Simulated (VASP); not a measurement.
Wanted: the native input for a VASP 6.6.1 run.

* Task: single point
* Functional: PBEsol
* Potentials or basis: VASP PAW PBE potentials, release 64 (Hf_pv, Si)
* Cutoff: 520 eV
* k mesh: 6 × 6 × 4
* Occupations: gaussian, width 0.1 eV
* Spin: no spin polarisation
* Dipole correction: no
* Further INCAR settings: ALGO = Fast; EDIFF = 1e-06; NBANDS = 33

The structure of Hf2Si lies in POSCAR:

```
Hf2Si
1.0
   -3.2558375624      3.2671089426      2.5817996185
    3.2696721442     -3.3036578502      2.6456923626
    3.2288684760      3.2766887639     -2.6281483337
Hf Si
4 2
Direct
    0.8375838124      0.6477639333      0.5011960718
    0.3444512279      0.8354640466      0.1810520348
    0.1611596586      0.3447014338      0.4963448871
    0.6450144328      0.1585558437      0.8048570565
    0.7609973863      0.7628270325      0.0135526970
    0.2570214359      0.2521287571     -0.0085572422
```

One way to write it, as run:

INCAR

```
PREC = Accurate
ENCUT = 520
EDIFF = 1E-6
ISMEAR = 0
SIGMA = 0.1
LREAL = False
LASPH = True
NELM = 60
ALGO = Fast
ISIF = 2
LWAVE = False
LCHARG = True
GGA = PS
LELF = True
LVHAR = True
NBANDS = 33
```

KPOINTS

```
regular mesh
0
Gamma
  6 6 4
```

Potentials or basis: VASP PAW PBE potentials, release 64 (Hf_pv, Si).

Command:

```sh
$ cat potpaw_PBE.64/Hf_pv/POTCAR potpaw_PBE.64/Si/POTCAR > POTCAR
$ mpirun -np 1 vasp_std > vasp.out
```

It gave:

* Pressure: -2.6 GPa
* Largest force: 1.058 eV/Å
* Band gap on the k mesh: zero (bands 24 and 25 overlap by 0.44 eV)

Caveat: the PAW data sets were made with another functional, which shifts forces and pressure a little; spin-orbit coupling is left out, which moves the levels of the heavy elements.

Wall time 2.2 min on 1 thread of Intel(R) Xeon(R) 6975P-C (Granite Rapids), with other jobs on the host, peak memory 0.39 GiB.
